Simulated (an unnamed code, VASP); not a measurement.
## SiGe: VASP beside the unnamed code

```
Si Ge
1.0
     3.64172    0.00000    0.00000
    -1.82086    3.15382    0.00000
     0.00000    0.00000    7.21970
Si Ge
2 2
Direct
  0.66667 0.33333 0.87450
  0.33333 0.66667 0.37450
  0.66667 0.33333 0.50050
  0.33333 0.66667 0.00050
```

Alike in both runs: task single point; functional LDA; k mesh 12 × 12 × 6; occupations gaussian, width 0.03 eV; no spin polarisation.

|  | VASP | unnamed code |
| --- | --- | --- |
| version | VASP 6.6.1 | unnamed code |
| potentials or method | VASP PAW LDA potentials, release 64 (Si, Ge_d), cutoff 520 eV | scalar-relativistic, plane waves, PAW |
| valence electrons in the cell | 36 | 36 |

The unnamed code gave:

| Quantity | Value |
| --- | --- |
| gap on the k mesh at the Fermi level (eV) | none |
| pressure (GPa) | 3.9 |
| traceless stress, the component that is largest in VASP (GPa) | -18.17 |
| rms of the force components (eV/Å) | 0.581 |

Task: Estimate VASP's values.

Result: gap on the k mesh at the Fermi level (eV): none; pressure (GPa): 4.1; traceless stress, the component that is largest in VASP (GPa): -18.25; rms of the force components (eV/Å): 0.586.

LDA's correlation is that of Perdew and Zunger in VASP and of Perdew and Wang (1992) in the unnamed code. Atom by atom the forces differ by 0.006 eV/Å (rms over components). A gap of «none» marks a metal or a gap that the smearing closes.

Cost of the runs:

- unnamed code: 31 s of wall time on 1 thread of an Arm Neoverse N1, started by `dft run input.yaml --threads 1 --pin off --max-ram 2048MiB --backend cpu --events-out ev --progress --plain --runs-dir out`.

Each time is that of a single run on a shared host, so it is rough. A time includes anything else that the run computed. The unnamed code was a development build. These times show the scale of the cost.
